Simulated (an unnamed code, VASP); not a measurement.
## One calculation of CsYbF6, two programs

```
Cs F Yb
1.0
     5.40121    0.00000    0.00000
    -0.51769    5.37634    0.00000
    -0.51769   -0.56992    5.34605
Cs F Yb
1 6 1
Direct
  0.50000 0.50000 0.50000
  0.67890 0.80360 0.08130
  0.08130 0.67890 0.80360
  0.80360 0.08130 0.67890
  0.32110 0.19640 0.91870
  0.91870 0.32110 0.19640
  0.19640 0.91870 0.32110
  0.00000 0.00000 0.00000
```

Alike in both runs: task single point; functional PBE; k mesh 4 × 4 × 4; occupations gaussian, width 0.0138 eV; collinear spin.

```csv
,VASP,unnamed code
version,VASP 6.6.1,unnamed code
potentials or method,"VASP PAW PBE potentials, release 64 (Cs_sv, F, Yb)",PAW plane waves
plane-wave cutoff (eV),800,420
valence electrons in the cell,75,75
```

|  | VASP | unnamed code | unnamed code less VASP |
| --- | --- | --- | --- |
| gap on the k mesh at the Fermi level (eV) | 0.22 | 0.24 | +0.020 |
| pressure (GPa) | 1.7 | 1.0 | -0.67 |
| traceless stress, the component that is largest in VASP (GPa) | -0.07 | -0.12 | -0.042 |
| rms of the force components (eV/Å) | 0.147 | 0.049 | -0.0975 |
| net moment per atom (μB) | 0.38 | 0.38 | 0.000 |
| size of the moment on the site where the two differ most (μB) | 1.17 | 1.22 | +0.051 |

Site moments also hang on the region over which each program counts them. Atom by atom the forces differ by 0.098 eV/Å (rms over components). The unnamed code's warnings: structure snapped to symmetry.

Neither program's run includes spin-orbit coupling.
